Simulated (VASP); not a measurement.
Runs of VASP 6.6.1 on CuSn3. The structure is that of space group I4/mmm (No. 139), or close to it. The cells are those of the table. 

```csv
cell,further INCAR settings,gap on the mesh (eV),pressure (GPa)
"a = 5.887 Å, angles 134.6, 134.6, 66.1°, 4 atoms",ALGO = Fast; EDIFF = 1e-07; NBANDS = 34,none,-7.1
"a = 5.849 Å, angles 134.6, 134.6, 66.1°, 4 atoms",ALGO = Fast; EDIFF = 1e-06; NBANDS = 34,none,(b)
"a = 5.810 Å, angles 134.6, 134.6, 66.1°, 4 atoms",ALGO = Fast; EDIFF = 1e-06; NBANDS = 34,none,-5.6
"a = 5.771 Å, angles 134.6, 134.6, 66.1°, 4 atoms",ALGO = Fast; EDIFF = 1e-06; NBANDS = 34,none,(a)
"a = 5.732 Å, angles 134.6, 134.6, 66.1°, 4 atoms",ALGO = Fast; EDIFF = 1e-06; NBANDS = 34,none,-3.8
```

Alike in all rows: task single point; level LDA; potentials or basis VASP PAW LDA potentials, release 64 (Sn_d, Cu); no spin polarisation; k mesh 8 × 8 × 8; cutoff (eV) 520; smearing fermi-dirac 0.05 eV.

Task: Fill in the values left out.

Result: (a) -4.8; (b) -6.4.

Caveats: the cell stands under tension; spin-orbit coupling is left out, which moves the levels of the heavy elements.

A k mesh can miss the band edges, and the runs leave out spin-orbit coupling on Sn.

A gap of «none» marks levels without a gap at the run's occupations.

Timing: 5 timed runs behind this (LDA single point; inputs of 4 atoms) took 4.1 to 4.9 min of wall time each (median 4.3 min), on one MPI rank of Intel Xeon Platinum 8559C (Emerald Rapids). Launch command: `mpirun -np 1 vasp_std > vasp.out`. The hosts were shared with other jobs.
